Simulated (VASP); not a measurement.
# CeCr2B2C (P4/mmm) in VASP: further runs

The runs below take CeCr2B2C through single point, with r2SCAN.

Program: VASP 6.6.1. These are calculated values, not measurements. Logs are shortened: lines on timing, memory, paths and dates and some standing lists are left out, and cuts for length are marked.

### 1 The cell of the first run

The structure is tetragonal, space group P4/mmm (No. 123). The conventional cell has a = 3.763 Å, b = 3.763 Å, c = 4.956 Å, α = 90.00°, β = 90.00°, γ = 90.00°. Ce (site symmetry 4/mmm) has 2 C at 2.48 Å and 8 B at 2.88 Å and 8 Cr at 3.11 Å within 3.3 Å. B (site symmetry 4mm) has 2 B at 2.22 to 2.74 Å and 4 Cr at 2.33 Å and 4 Ce at 2.88 Å and 4 C at 2.99 Å within 3.0 Å. Within 2.5 Å of Cr (site symmetry mmm) lie 2 C at 1.88 Å and 4 B at 2.33 Å. Within 2.5 Å of C (site symmetry 4/mmm) lie 4 Cr at 1.88 Å and 2 Ce at 2.48 Å.

### 2 Single point, r2SCAN

File POSCAR:

```
CeCr2B2C
1.0
    3.7628760000      0.0000000000      0.0000000000
    0.0000000000      3.7628760000      0.0000000000
    0.0000000000      0.0000000000      4.9562350000
Ce B Cr C
1 2 2 1
Direct
    0.0000000000      0.0000000000      0.0000000000
    0.5000000000      0.5000000000      0.2240000000
    0.5000000000      0.5000000000      0.7760000000
    0.0000000000      0.5000000000      0.5000000000
    0.5000000000      0.0000000000      0.5000000000
    0.0000000000      0.0000000000      0.5000000000
```

File INCAR.step1:

```
SYSTEM = CeCr2B2C
PREC = Accurate ; ENCUT = 520
ISMEAR = -1 ; SIGMA = 0.1
LREAL = .False. ; LASPH = .True.
NELM = 80 ; NBANDS = 32
GGA = PE ; ALGO = Normal
EDIFF = 1E-4 ; LWAVE = .True.
LCHARG = .False.
```

File INCAR.step2:

```
SYSTEM = CeCr2B2C
PREC = Accurate ; ENCUT = 520
EDIFF = 1E-6 ; ISMEAR = -1
SIGMA = 0.1 ; LREAL = .False.
LASPH = .True. ; NELM = 80
ALGO = Normal ; ISIF = 2
LWAVE = .False. ; LCHARG = .True.
METAGGA = R2SCAN ; LMIXTAU = .True.
LELF = .True. ; LVHAR = .True.
NBANDS = 32 ; ISTART = 1
```

File KPOINTS:

```
Automatic mesh
0
Gamma
  5 5 4
  0 0 0
```

Potentials or basis: VASP PAW PBE potentials, release 64 (Ce, B, Cr_pv, C).

Command:

```
$ cat potpaw_PBE.64/Ce/POTCAR potpaw_PBE.64/B/POTCAR potpaw_PBE.64/Cr_pv/POTCAR potpaw_PBE.64/C/POTCAR > POTCAR
$ cp INCAR.step1 INCAR
$ mpirun -np 1 vasp_std > vasp.out
$ cp INCAR.step2 INCAR
$ mpirun -np 1 vasp_std > vasp.out
```

OUTCAR:

```text
SYSTEM = CeCr2B2C
   PREC = Accurate
   ENCUT = 520
   EDIFF = 1E-6
   ISMEAR = -1
   LREAL = .False.
   LASPH = .True.
   NELM = 80
   ISIF = 2
   METAGGA = R2SCAN
   ISTART = 1

 ion  position               nearest neighbor table
   1  0.000  0.000  0.000-   6 2.48   6 2.48   4 3.11   4 3.11   5 3.11   5 3.11   4 3.11   4 3.11
                             5 3.11   5 3.11
   2  0.500  0.500  0.224-   4 2.33   5 2.33   5 2.33   4 2.33
   3  0.500  0.500  0.776-   4 2.33   5 2.33   5 2.33   4 2.33
   4  0.000  0.500  0.500-   6 1.88   6 1.88   2 2.33   3 2.33   2 2.33   3 2.33   5 2.66   5 2.66
                             5 2.66   5 2.66   1 3.11   1 3.11   1 3.11   1 3.11
   5  0.500  0.000  0.500-   6 1.88   6 1.88   2 2.33   2 2.33   3 2.33   3 2.33   4 2.66   4 2.66
                             4 2.66   4 2.66   1 3.11   1 3.11   1 3.11   1 3.11
   6  0.000  0.000  0.500-   4 1.88   5 1.88   4 1.88   5 1.88   1 2.48   1 2.48

  LATTYP: Found a simple tetragonal cell.
 ALAT       =     3.7628760000
 C/A-ratio  =     1.3171401343

  Lattice vectors:

 A1 = (   3.7628760000,   0.0000000000,   0.0000000000)
 A2 = (   0.0000000000,   3.7628760000,   0.0000000000)
 A3 = (   0.0000000000,   0.0000000000,   4.9562350000)

Analysis of symmetry for initial positions (statically):
=====================================================================
 Subroutine PRICEL returns:
 Original cell was already a primitive cell.

 Routine SETGRP: Setting up the symmetry group for a
 simple tetragonal supercell.

 Subroutine GETGRP returns: Found 16 space group operations
 (whereof 16 operations were pure point group operations)
 out of a pool of 16 trial point group operations.

The static configuration has the point symmetry D_4h.

Analysis of symmetry for dynamics (positions and initial velocities):
=====================================================================
 Subroutine PRICEL returns:
 Original cell was already a primitive cell.

 Routine SETGRP: Setting up the symmetry group for a
 simple tetragonal supercell.

 Subroutine GETGRP returns: Found 16 space group operations
 (whereof 16 operations were pure point group operations)
 out of a pool of 16 trial point group operations.

The dynamic configuration has the point symmetry D_4h.

 Subroutine INISYM returns: Found 16 space group operations
 (whereof 16 operations are pure point group operations),
 and found     1 'primitive' translations

----------------------------------------------------------------------------------------

                                     Primitive cell

  volume of cell :      70.1765

  direct lattice vectors                    reciprocal lattice vectors
     3.762876000  0.000000000  0.000000000     0.265754173  0.000000000  0.000000000
     0.000000000  3.762876000  0.000000000     0.000000000  0.265754173  0.000000000
     0.000000000  0.000000000  4.956235000     0.000000000  0.000000000  0.201766058

  length of vectors
     3.762876000  3.762876000  4.956235000     0.265754173  0.265754173  0.201766058

  position of ions in fractional coordinates (direct lattice)
     0.000000000  0.000000000  0.000000000
     0.500000000  0.500000000  0.224000000
     0.500000000  0.500000000  0.776000000
     0.000000000  0.500000000  0.500000000
     0.500000000  0.000000000  0.500000000
     0.000000000  0.000000000  0.500000000

  ion indices of the primitive-cell ions
   primitive index   ion index
                 1           1
                 2           2
                 3           3
                 4           4
                 5           5
                 6           6

----------------------------------------------------------------------------------------

 KPOINTS: Automatic mesh

Automatic generation of k-mesh.
 Grid dimensions read from file:
 generate k-points for:    5    5    4

 Generating k-lattice:

  Cartesian coordinates                     Fractional coordinates (reciprocal lattice)
     0.053150835  0.000000000  0.000000000     0.200000000  0.000000000  0.000000000
     0.000000000  0.053150835  0.000000000     0.000000000  0.200000000  0.000000000
     0.000000000  0.000000000  0.050441515     0.000000000  0.000000000  0.250000000

  Length of vectors
     0.053150835  0.053150835  0.050441515

  Shift w.r.t. Gamma in fractional coordinates (k-lattice)
     0.000000000  0.000000000  0.000000000

 Subroutine IBZKPT returns following result:
 ===========================================

 Found     18 irreducible k-points:

 Following reciprocal coordinates:
            Coordinates               Weight
  0.000000  0.000000  0.000000      1.000000
  0.200000  0.000000  0.000000      4.000000
  0.400000  0.000000  0.000000      4.000000
  0.200000  0.200000  0.000000      4.000000
  0.400000  0.200000  0.000000      8.000000
  0.400000  0.400000  0.000000      4.000000
[... 10 lines left out ...]
  0.400000  0.200000  0.500000      8.000000
  0.400000  0.400000  0.500000      4.000000
   k-points           NKPTS =     18   k-points in BZ     NKDIM =     18   number of bands    NBANDS=     32
   number of dos      NEDOS =    301   number of ions     NIONS =      6
   total plane-waves  NPLWV =  31360
   dimension x,y,z NGX =    28 NGY =   28 NGZ =   40
   dimension x,y,z NGXF=    56 NGYF=   56 NGZF=   80
   ions per type =               1   2   2   1
   NGX,Y,Z   is equivalent  to a cutoff of  12.37, 12.37, 13.42 a.u.
   NGXF,Y,Z  is equivalent  to a cutoff of  24.74, 24.74, 26.83 a.u.
 SYSTEM =  CeCr2B2C
   PREC   = accura    normal or accurate (medium, high low for compatibility)
   ISTART =      1    job   : 0-new  1-cont  2-samecut
   ICHARG =      0    charge: 1-file 2-atom 10-const
   ISPIN  =      1    spin polarized calculation?
   LNONCOLLINEAR =      F non collinear calculations
   LSORBIT =      F    spin-orbit coupling
   LASPH  =      T    aspherical Exc in radial PAW
   ENCUT  =  520.0 eV  38.22 Ry    6.18 a.u.   7.00  7.00  9.22*2*pi/ulx,y,z
   NELM   =     80;   NELMIN=  2; NELMDL=  0     # of ELM steps
   EDIFF  = 0.1E-05   stopping-criterion for ELM
   LREAL  =      F    real-space projection
   EDIFFG = 0.1E-04   stopping-criterion for IOM
   NSW    =      0    number of steps for IOM
   IBRION =     -1    ionic relax: 0-MD 1-quasi-New 2-CG
   NFREE  =      0    steps in history (QN), initial steepest desc. (CG)
   ISIF   =      2    stress and relaxation
   ISYM   =      2    0-nonsym 1-usesym 2-fastsym
   POTIM  = 0.5000    time-step for ionic-motion
   TEBEG  =    0.0;   TEEND  =   0.0 temperature during run
   PSTRESS=    0.0 pullay stress
   NELECT =      46.0000    total number of electrons
   NUPDOWN=      -1.0000    fix difference up-down
   EMIN   =  10.00;   EMAX   =-10.00  energy-range for DOS
   EFERMI =   0.00;   METHOD = LEGACY
   ISMEAR =    -1;   SIGMA  =   0.10  broadening in eV -4-tet -1-fermi 0-gaus
   EFERMI_NEDOS =   21; number of points for ismear=-14 and -15
   IALGO  =     38    algorithm
   IMIX   =      4    mixing-type and parameters
     AMIX     =   0.40;   BMIX     =  1.00
     AMIX_MAG =   1.60;   BMIX_MAG =  1.00
  volume/ion in A,a.u.               =      11.70        78.93
  Fermi-wavevector in a.u.,A,eV,Ry     =   1.422100  2.687380 27.516002  2.022369
  Thomas-Fermi vector in A             =   2.542840
   LORBIT       =      0    0 simple, 1 ext, 2 COOP (PROOUT), +10 PAW based schemes
   METAGGA = R2SCAN    functional components
   LHFCALC =     F    Hartree Fock is set to
   AEXX    =    0.0000 exact exchange contribution
   IVDW    =     0    specifies the selected vdW correction
   LEPSILON=     F    determine dielectric tensor
   LRPA    =     F    only Hartree local field effects (RPA)
 non-spin polarized calculation
  energy-cutoff  :      520.00
  volume of cell :       70.18
 maximum number of plane-waves:      1910
 NGX is ok and might be reduce to    28
   NGX = 13   NGY = 13   NGZ = 19

 number of electron      45.9999995 magnetization

 Free energy of the ion-electron system (eV)
  ---------------------------------------------------
  ext. energy  EPLUGINS =         0.00000000
  ---------------------------------------------------
  free energy    TOTEN  =       -86.23531640 eV

  energy without entropy =      -86.06951626  energy(sigma->0) =      -86.15241633

 E-fermi :   8.8512     XC(G=0): -13.3410

 val. band max:        8.8447612473   @ k =   0.0000   0.0000   0.2500
 cond. band min:       8.8523005216   @ k =   0.4000   0.0000   0.5000
 fundamental gap:      0.0075392743
 Fermi energy:         8.8512418302

 k-point     1 :       0.0000    0.0000    0.0000
  band No.  band energies     occupation
      1     -36.0562      2.00000
      2     -36.0562      2.00000
      3     -35.7281      2.00000
      4     -35.6475      2.00000
      5     -35.5642      2.00000
      6     -35.5641      2.00000
[... 24 lines left out ...]
     31      10.2108      0.00000
     32      11.2344      0.00000

 k-point     2 :       0.2000    0.0000    0.0000
  band No.  band energies     occupation
      1     -36.0411      2.00000
      2     -36.0383      2.00000
      3     -35.7201      2.00000
      4     -35.6548      2.00000
      5     -35.5862      2.00000
      6     -35.5825      2.00000
[... 24 lines left out ...]
     31      10.1206      0.00001
     32      10.6000      0.00000

 k-point     3 :       0.4000    0.0000    0.0000
  band No.  band energies     occupation
      1     -36.0128      2.00000
      2     -36.0058      2.00000
      3     -35.6993      2.00000
      4     -35.6743      2.00000
      5     -35.6254      2.00000
      6     -35.6157      2.00000
[... 24 lines left out ...]
     31      10.1030      0.00001
     32      10.2550      0.00000

 k-point     4 :       0.2000    0.2000    0.0000
  band No.  band energies     occupation
      1     -36.1064      2.00000
      2     -35.9498      2.00000
      3     -35.7134      2.00000
      4     -35.6649      2.00000
      5     -35.6606      2.00000
      6     -35.5323      2.00000
[... 24 lines left out ...]
     31      10.1486      0.00000
     32      10.2677      0.00000

 k-point     5 :       0.4000    0.2000    0.0000
  band No.  band energies     occupation
      1     -36.1359      2.00000
      2     -35.8791      2.00000
      3     -35.7292      2.00000
      4     -35.6965      2.00000
      5     -35.6763      2.00000
      6     -35.5180      2.00000
[... 374 lines left out ...]
     31      10.2442      0.00000
     32      10.8145      0.00000

 k-point    16 :       0.2000    0.2000    0.5000
  band No.  band energies     occupation
      1     -36.1061      2.00000
      2     -35.9498      2.00000
      3     -35.7145      2.00000
      4     -35.6649      2.00000
      5     -35.6608      2.00000
      6     -35.5323      2.00000
[... 24 lines left out ...]
     31      10.2520      0.00000
     32      10.2603      0.00000

 k-point    17 :       0.4000    0.2000    0.5000
  band No.  band energies     occupation
      1     -36.1354      2.00000
      2     -35.8791      2.00000
      3     -35.7292      2.00000
      4     -35.6971      2.00000
      5     -35.6766      2.00000
      6     -35.5180      2.00000
[... 24 lines left out ...]
     31      10.1477      0.00000
     32      10.6448      0.00000

 k-point    18 :       0.4000    0.4000    0.5000
  band No.  band energies     occupation
      1     -36.2119      2.00000
      2     -35.7988      2.00000
      3     -35.7963      2.00000
      4     -35.6900      2.00000
      5     -35.6821      2.00000
      6     -35.4584      2.00000
[... 24 lines left out ...]
     31      10.0110      0.00002
     32      10.2124      0.00000

------------------------ aborting loop because EDIFF is reached ----------------------------------------

  FORCE on cell =-STRESS in cart. coord.  units (eV):
  Direction    XX          YY          ZZ          XY          YZ          ZX
  --------------------------------------------------------------------------------------
  -------------------------------------------------------------------------------------
  Total       -0.4360850     -0.4360850      0.2527360      0.0000000      0.0000000      0.0000000
  in kB       -9.9561189     -9.9561189      5.7701352      0.0000000      0.0000000      0.0000000
  external PRESSURE =      -4.7140342 kB  Pullay stress =       0.0000000 kB

 VOLUME and BASIS-vectors are now :
 -----------------------------------------------------------------------------
  energy-cutoff  :      520.00
  volume of cell :       70.18
      direct lattice vectors                 reciprocal lattice vectors
     3.762876000  0.000000000  0.000000000     0.265754173  0.000000000  0.000000000
     0.000000000  3.762876000  0.000000000     0.000000000  0.265754173  0.000000000
     0.000000000  0.000000000  4.956235000     0.000000000  0.000000000  0.201766058

 POSITION                                       TOTAL-FORCE (eV/Angst)
 -----------------------------------------------------------------------------------
      0.00000      0.00000      0.00000         0.000000      0.000000      0.000000
      1.88144      1.88144      1.11020        -0.000000     -0.000000     -0.196050
      1.88144      1.88144      3.84604         0.000000     -0.000000      0.196050
      0.00000      1.88144      2.47812         0.000000      0.000000      0.000000
      1.88144      0.00000      2.47812         0.000000      0.000000      0.000000
      0.00000      0.00000      2.47812         0.000000      0.000000      0.000000
 -----------------------------------------------------------------------------------
    total drift:                                0.000000     -0.000000      0.000000

  FREE ENERGIE OF THE ION-ELECTRON SYSTEM (eV)
  ---------------------------------------------------
  free  energy   TOTEN  =       -86.2353164009 eV

  energy  without entropy=      -86.0695162575  energy(sigma->0) =      -86.15241633
```

Run time: 3.7 min. Hardware: 1 thread of AMD EPYC 7R43 (Zen 3), shared host; peak memory 0.18 GiB.

Results:

| Quantity | Value |
| --- | --- |
| Free energy | -86.2353 eV |
| Pressure | -0.5 GPa |
| Largest force | 0.196 eV/Å |
| Band gap on the k mesh | zero (bands 23 and 24 overlap by 0.31 eV) |

Forces on the atoms (eV/Å):
```
Ce   0.000  0.000  0.000
B    0.000  0.000 -0.196
B    0.000  0.000  0.196
Cr   0.000  0.000  0.000
Cr   0.000  0.000  0.000
C    0.000  0.000  0.000
```

Stress tensor (GPa, compression positive):
```
-1.00  0.00  0.00
 0.00 -1.00  0.00
 0.00  0.00  0.58
```

Levels at points of the mesh, in eV from the Fermi level:
```
           k point  band 21  band 22  band 23  band 24  band 25  band 26
(0.00, 0.00, 0.00)    -0.86    -0.26     0.22     0.22     0.37     0.37
(0.00, 0.00, 0.50)    -0.44    -0.03    -0.03     0.08     0.78     1.03
```

Caveat: the PAW data sets were made with another functional, which shifts forces and pressure a little; spin-orbit coupling is left out, which moves the levels of the heavy elements; the run has no spin polarisation; semilocal functionals describe open f shells poorly, which spoils levels, moments and volumes. Spin polarisation is off, so any magnetic state and its effect on volume and gap are missing.

### 3 Single point, r2SCAN

POSCAR is that of step 2.

File INCAR.step1:

```
SYSTEM = CeCr2B2C
PREC = Accurate
ENCUT = 520
ISMEAR = -1
SIGMA = 0.1
LREAL = .False.
LASPH = .True.
NELM = 100
NBANDS = 32
GGA = PE
ALGO = Normal
EDIFF = 1E-4
LWAVE = .True.
LCHARG = .False.
```

File INCAR.step2:

```
SYSTEM = CeCr2B2C
PREC = Accurate
ENCUT = 520
EDIFF = 1E-6
ISMEAR = -1
SIGMA = 0.1
LREAL = .False.
LASPH = .True.
NELM = 100
ALGO = Normal
ISIF = 2
LWAVE = .False.
LCHARG = .True.
METAGGA = R2SCAN
LMIXTAU = .True.
LELF = .True.
LVHAR = .True.
NBANDS = 32
ISTART = 1
```

File KPOINTS:

```
Automatic mesh
0
Gamma
  5 5 4
  0.5 0.5 0.5
```

Potentials or basis: VASP PAW PBE potentials, release 64 (Ce, B, Cr_pv, C).

Command:

```
$ cat potpaw_PBE.64/Ce/POTCAR potpaw_PBE.64/B/POTCAR potpaw_PBE.64/Cr_pv/POTCAR potpaw_PBE.64/C/POTCAR > POTCAR
$ cp INCAR.step1 INCAR
$ mpirun -np 1 vasp_std > vasp.out
$ cp INCAR.step2 INCAR
$ mpirun -np 1 vasp_std > vasp.out
```

Wall time 2.7 min (1 thread of AMD EPYC 7R43 (Zen 3), shared host); peak memory 0.17 GiB.

The run converged. Its results:

* Free energy: -86.2255 eV
* Pressure: -0.5 GPa
* Largest force: 0.273 eV/Å
* Band gap on the k mesh: zero (bands 23 and 24 overlap by 0.19 eV)

Forces on the atoms (eV/Å):
```
Ce   0.000  0.000  0.000
B    0.000  0.000 -0.273
B    0.000  0.000  0.273
Cr   0.000  0.000  0.000
Cr   0.000  0.000  0.000
C    0.000  0.000  0.000
```

Stress tensor (GPa, compression positive):
```
-1.15  0.00  0.00
 0.00 -1.15  0.00
 0.00  0.00  0.95
```

Levels at points of the mesh, in eV from the Fermi level:
| k point | band 19 | band 20 | band 21 | band 22 | band 23 | band 24 | band 25 | band 26 | band 27 | band 28 |
| --- | --- | --- | --- | --- | --- | --- | --- | --- | --- | --- |
| (0.10, 0.10, 0.12) | -2.31 | -1.51 | -1.17 | -0.28 | 0.04 | 0.39 | 0.41 | 0.54 | 0.69 | 0.92 |

Caveat: the PAW data sets were made with another functional, which shifts forces and pressure a little; spin-orbit coupling is left out, which moves the levels of the heavy elements; the run has no spin polarisation; semilocal functionals describe open f shells poorly, which spoils levels, moments and volumes.

[end of part 1 of 2]
